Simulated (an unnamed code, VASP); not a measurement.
MgO2: VASP beside the unnamed code

INCAR

```
  PREC = Accurate
  ENCUT = 520
  EDIFF = 1E-6
  ISMEAR = 0
  SIGMA = 0.05
  LREAL = False
  LASPH = True
  NELM = 80
  ALGO = Normal
  ISIF = 2
  LWAVE = False
  LCHARG = False
  GGA = PS
  NBANDS = 14
```

The input KPOINTS:

```
regular mesh
0
Gamma
  12 12 12
```

Contents of POSCAR:

```
MgO2
1.0
    1.6529038465      0.9543044807      3.4415691918
   -1.6529038465      0.9543044807      3.4415691918
    0.0000000000     -1.9086089614      3.4415691918
Mg O
1 2
Direct
    0.0000000000      0.0000000000      0.0000000000
    0.4287860000      0.4287860000      0.4287860000
    0.5712140000      0.5712140000      0.5712140000
```

Input for the unnamed code:

```yaml
crystal:
  lattice:
    - [1.6529038465, 0.9543044807, 3.4415691918]
    - [-1.6529038465, 0.9543044807, 3.4415691918]
    - [0.0, -1.9086089614, 3.4415691918]
  atoms:
    - { symbol: Mg, position: [0.0, 0.0, 0.0] }
    - { symbol: O, position: [0.428786, 0.428786, 0.428786] }
    - { symbol: O, position: [0.571214, 0.571214, 0.571214] }
basis:
  ecutwfc: 420
kpoints:
  mp_grid: { grid: [12, 12, 12] }
hamiltonian:
  xc: pbesol
scf:
  occupations: { method: gaussian, width: 0.05 }
output:
  forces: true
  stress: true
  eigenvalues: true
```

Change from the starting cell: strain +0.030 along x and y, -0.015 along z, atoms carried along.

Alike in both runs: task single point; functional PBEsol; k mesh 12 × 12 × 12; occupations gaussian, width 0.05 eV; no spin polarisation.

```csv
,VASP,unnamed code
version,VASP 6.6.1,unnamed code
potentials or method,"VASP PAW PBE potentials, release 64 (Mg, O)","scalar-relativistic, plane waves, PAW"
plane-wave cutoff (eV),520,420
valence electrons in the cell,14,22
```

|  | VASP | unnamed code | unnamed code less VASP |
| --- | --- | --- | --- |
| gap on the k mesh at the Fermi level (eV) | 2.56 | 2.59 | +0.029 |
| least direct gap on the mesh (eV) | 2.56 | 2.59 | +0.029 |
| pressure (GPa) | -7.4 | -7.3 | +0.12 |
| traceless stress, the component that is largest in VASP (GPa) | 7.92 | 6.75 | -1.167 |
| rms of the force components (eV/Å) | 0.310 | 0.211 | -0.0998 |

VASP's potentials were made for PBE, not for PBEsol. Atom by atom the forces differ by 0.100 eV/Å (rms over components). The functional is the same, so the differences come from potentials, cutoffs and numerics. VASP's potentials hold 14 valence electrons a cell and the unnamed code's 22, so a difference there can come from the potentials and not from the codes.

Cost of the runs:

|  | VASP | unnamed code |
| --- | --- | --- |
| wall time | not given | 3.6 s |
| run on | 1 core | 1 thread |
| processor | Intel Xeon Platinum 8488C (Sapphire Rapids) | Arm Neoverse V2 |
| launch command | `mpirun -np 1 vasp_std > vasp.out` | `dft run input.yaml --threads 1 --pin off --max-ram 2560MiB --backend cpu --events-out ev --progress --plain --runs-dir out` |

Each run was timed once on a shared host, so it is rough. A run may also have computed things that aren't shown. The unnamed code was a development build.
